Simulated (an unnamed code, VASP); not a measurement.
**AlIn2As2P in VASP and in the unnamed code**

The input INCAR:

```
SYSTEM = AlIn2As2P
PREC = Accurate ; ENCUT = 600
EDIFF = 1E-6 ; ISMEAR = 0
SIGMA = 0.1 ; LREAL = .False.
LASPH = .True. ; NELM = 100
ALGO = Normal ; ISIF = 3
LWAVE = .False. ; LCHARG = .False.
GGA = PE ; IBRION = 2
NSW = 90 ; EDIFFG = -0.04
```

Contents of KPOINTS:

```
Automatic mesh
0
Gamma
  4 4 4
  0 0 0
```

Contents of POSCAR:

```
AlIn2As2P
1.0
   -3.3277703300      3.3277703300      5.5394375300
    3.3277703300     -3.3277703300      5.5394375300
    3.3277703300      3.3277703300     -5.5394375300
Al In P As
1 2 1 2
Direct
    0.0000000000      0.0000000000      0.0000000000
    0.5000000000      0.0000000000      0.5000000000
    0.0000000000      0.5000000000      0.5000000000
    0.5000000000      0.5000000000      0.0000000000
    0.7500000000      0.2500000000      0.5000000000
    0.2500000000      0.7500000000      0.5000000000
```

Input for the unnamed code:

```yaml
crystal:
  lattice:
    - [-3.32777033, 3.32777033, 5.53943753]
    - [3.32777033, -3.32777033, 5.53943753]
    - [3.32777033, 3.32777033, -5.53943753]
  atoms:
    - { symbol: Al, position: [0.0, 0.0, 0.0] }
    - { symbol: In, position: [0.5, 0.0, 0.5] }
    - { symbol: In, position: [0.0, 0.5, 0.5] }
    - { symbol: P, position: [0.5, 0.5, 0.0] }
    - { symbol: As, position: [0.75, 0.25, 0.5] }
    - { symbol: As, position: [0.25, 0.75, 0.5] }
basis:
  ecutwfc: 420
kpoints:
  mp_grid: { grid: [4, 4, 4] }
hamiltonian:
  xc: pbe
scf:
  occupations: { method: gaussian, width: 0.1 }
  lower_state_search: "off"
output:
  forces: true
  stress: true
  eigenvalues: true
relax:
  adjacent_minimum: "off"
  f_tol: 0.04
  max_steps: 70
  cell: { stress_tol: 0.4 }
```

Alike in both runs: task relaxation of cell and atoms; functional PBE; k mesh 4 × 4 × 4; occupations gaussian, width 0.1 eV; no spin polarisation.

|  | VASP | unnamed code |
| --- | --- | --- |
| version | VASP 6.6.1 | unnamed code |
| potentials or method | VASP PAW PBE potentials, release 64 (Al, In_d, P, As) | scalar-relativistic, plane waves, PAW |
| plane-wave cutoff (eV) | 600 | 420 |
| valence electrons in the cell | 44 | 64 |

The unnamed code gave:

```
gap on the k mesh at the Fermi level, each at its own relaxed structure (eV)  : none
relaxed volume (Å³/atom)                                                      : 26.70
relaxed length of the cell vector where the two differ most in proportion (Å) : 6.637
```

Q: Estimate VASP's values.

A: gap on the k mesh at the Fermi level, each at its own relaxed structure (eV): none; relaxed volume (Å³/atom): 26.76; relaxed length of the cell vector where the two differ most in proportion (Å): 6.639.

A gap of «none» marks a metal or a gap that the smearing closes. VASP's potentials hold 44 valence electrons a cell and the unnamed code's 64, so a difference there can come from the potentials and not from the codes.

Noted on VASP's run: the volume moved by over 15 %.

Cost of the runs:

- unnamed code: 81 s of wall time on 1 thread of an Intel Xeon Platinum 8259CL (Skylake/Cascade Lake), started by `dft run input.yaml --threads 1 --pin off --max-ram 2560MiB --backend cpu --events-out ev --progress --plain --runs-dir out`.

Each run was timed once on a shared host, so it is rough. The unnamed code's time covers its whole relaxation, of 8 steps. The unnamed code was a development build. These times show the scale of the cost.
